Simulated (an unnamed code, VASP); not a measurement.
Two plane-wave programs on Ge3Pd

```
Ge Pd
1.0
     3.49367    0.00000    0.00000
     0.00000    3.49367    0.00000
     0.00000    0.00000    5.84351
Ge Pd
3 1
Cartesian
  1.7468 0.0000 1.1157
  0.0000 1.7468 1.1157
  0.0000 0.0000 3.2927
  1.7468 1.7468 2.6878
```

Alike in both runs: task relaxation of cell and atoms; functional PBE; k mesh 6 × 6 × 4; occupations gaussian, width 0.1 eV; no spin polarisation.

|  | VASP | unnamed code |
| --- | --- | --- |
| version | VASP 6.6.1 | unnamed code |
| potentials or method | VASP PAW PBE potentials, release 64 (Ge_d, Pd) | scalar-relativistic, plane waves, PAW |
| plane-wave cutoff (eV) | 600 | 420 |
| valence electrons in the cell | 52 | 60 |

The unnamed code gave:

| Item | Value |
| --- | --- |
| gap on the k mesh at the Fermi level, each at its own relaxed structure (eV) | none |
| relaxed volume (Å³/atom) | 18.63 |
| relaxed length of the cell vector where the two differ most in proportion (Å) | 5.102 |

Problem. Estimate VASP's values.

Solution. gap on the k mesh at the Fermi level, each at its own relaxed structure (eV): none; relaxed volume (Å³/atom): 18.44; relaxed length of the cell vector where the two differ most in proportion (Å): 4.181.

A gap of «none» marks a metal or a gap that the smearing closes. One of these differences is far larger than is usual between the two programs; its cause wasn't traced. VASP's potentials hold 52 valence electrons a cell and the unnamed code's 60, so a difference there can come from the potentials and not from the codes.

How long it took:

|  | VASP | unnamed code |
| --- | --- | --- |
| wall time | not given | 68 s |
| run on | 1 core | 1 thread |
| processor | Intel Xeon 6975P-C (Granite Rapids) | Arm Neoverse V1 |
| launch command | `mpirun -np 1 vasp_std > vasp.out` | `dft run input.yaml --threads 1 --pin off --max-ram 2560MiB --backend cpu --events-out ev --progress --plain --runs-dir out` |

Each run was timed once on a shared host, so it is rough. The unnamed code's time covers its whole relaxation, of 8 steps. The unnamed code was a development build.
